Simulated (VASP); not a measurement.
The system is Os.

```
CELL_PARAMETERS angstrom
0.00000 1.91254 1.91254
1.91254 0.00000 1.91254
1.91254 1.91254 0.00000
ATOMIC_POSITIONS crystal
Os 0.00000 0.00000 0.00000
```

This isn't the form of Os at room conditions, which is hcp.

```yaml
Program: VASP 6.6.1
Task: relaxation of cell and atoms
Functional: revPBE
Potentials_or_basis: VASP PAW PBE potentials, release 64 (Os)
Cutoff: 600 eV
k_mesh: 14 × 14 × 14
Occupations: fermi-dirac, width 0.1 eV
Spin: no spin polarisation
```

At the start: pressure 13.4 GPa; volume 13.99 Å³/atom.

**Question.** Where does the relaxation end?

**Answer.** Over 4 steps the energy falls by 18.5 meV/atom and the volume is 14.45 Å³/atom (+3.3 %); space group Fm-3m (No. 225, to 0.1 Å) before and after.

Step by step:
```tsv
step	energy change (eV)	largest force (eV/Å)	pressure (GPa)	volume (Å³)
1	0.0000	0.0000	13.44	13.99
2	0.2527	0.0000	-36.87	16.51
3	-0.0184	0.0000	-0.78	14.48
4	-0.0185	0.0000	-0.04	14.45
```

Final structure:
```
Os
1.0
     0.00000    1.93317    1.93317
     1.93317    0.00000    1.93317
     1.93317    1.93317    0.00000
Os
1
Direct
  0.00000 0.00000 0.00000
```

Caveat: the PAW data sets were made with another functional, which shifts forces and pressure a little.

Run time: the revPBE cell relaxation behind this took 25 s (wall time) on one MPI rank of Intel Xeon Platinum 8488C (Sapphire Rapids). Launch command: `mpirun -np 1 vasp_std > vasp.out`. The host was shared with other jobs, which can slow a run.
